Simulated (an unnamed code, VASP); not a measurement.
**Si2Mo: VASP beside the unnamed code**

The input INCAR:

```
SYSTEM = Si2Mo
  PREC = Accurate
  ENCUT = 600
  EDIFF = 1E-6
  ISMEAR = 0
  SIGMA = 0.1
  LREAL = .FALSE.
  LASPH = .TRUE.
  NELM = 100
  ALGO = Normal
  ISIF = 3
  LWAVE = .FALSE.
  LCHARG = .FALSE.
  GGA = PE
  IBRION = 2
  NSW = 90
  EDIFFG = -0.04
```

File KPOINTS:

```
Automatic mesh
0
G
  4 4 4
  0 0 0
```

Contents of POSCAR:

```
Si2Mo
1.0
    3.4277247200     -3.4575821500      0.0000000000
    3.4277247200      3.4575821500      0.0000000000
    0.0000000000      0.0000000000      4.2362427600
Si Mo
4 2
Direct
    0.2458982400      0.7541017600      0.0000000000
    0.7541017600      0.2458982400      0.0000000000
    0.7965213700      0.7965213700      0.5000000000
    0.2034786300      0.2034786300      0.5000000000
    0.2242574600      0.2242574600      0.0000000000
    0.7757425400      0.7757425400      0.0000000000
```

Input for the unnamed code:

```yaml
crystal:
  lattice:
    - [3.42772472, -3.45758215, 0.0]
    - [3.42772472, 3.45758215, 0.0]
    - [0.0, 0.0, 4.23624276]
  atoms:
    - { symbol: Si, position: [0.24589824, 0.75410176, 0.0] }
    - { symbol: Si, position: [0.75410176, 0.24589824, 0.0] }
    - { symbol: Si, position: [0.79652137, 0.79652137, 0.5] }
    - { symbol: Si, position: [0.20347863, 0.20347863, 0.5] }
    - { symbol: Mo, position: [0.22425746, 0.22425746, 0.0] }
    - { symbol: Mo, position: [0.77574254, 0.77574254, 0.0] }
basis:
  ecutwfc: 420
kpoints:
  mp_grid: { grid: [4, 4, 4] }
hamiltonian:
  xc: pbe
scf:
  occupations: { method: gaussian, width: 0.1 }
  lower_state_search: "off"
output:
  forces: true
  stress: true
  eigenvalues: true
relax:
  adjacent_minimum: "off"
  f_tol: 0.04
  max_steps: 70
  cell: { stress_tol: 0.4 }
```

Alike in both runs: task relaxation of cell and atoms; functional PBE; k mesh 4 × 4 × 4; occupations gaussian, width 0.1 eV; no spin polarisation.

```csv
,VASP,unnamed code
version,VASP 6.6.1,unnamed code
potentials or method,"VASP PAW PBE potentials, release 64 (Si, Mo_sv), cutoff 600 eV","scalar-relativistic, plane waves, PAW"
valence electrons in the cell,44,44
```

The unnamed code gave:

```
gap on the k mesh at the Fermi level, each at its own relaxed structure (eV) : none
relaxed volume (Å³/atom)                                                     : 19.26
relaxed cell length with the largest relative difference (Å)                 : 4.753
```

Task: What did VASP give for the same quantities?

Result: gap on the k mesh at the Fermi level, each at its own relaxed structure (eV): none; relaxed volume (Å³/atom): 19.31; relaxed cell length with the largest relative difference (Å): 4.760.

A gap of «none» marks a metal or a gap that the smearing closes.

The k mesh is coarse, so the values compare programs but aren't converged. Noted on VASP's run: the volume moved by over 15 %.

Run times:

- unnamed code: 29 s of wall time on 1 thread of an Arm Neoverse V2, started by `dft run input.yaml --threads 1 --pin off --max-ram 2560MiB --backend cpu --events-out ev --progress --plain --runs-dir out`.

Each time is that of a single run on a host shared with other jobs, which can slow it. The unnamed code's time covers its whole relaxation, of 7 steps. The unnamed code was a development build. These times show the scale of the cost.
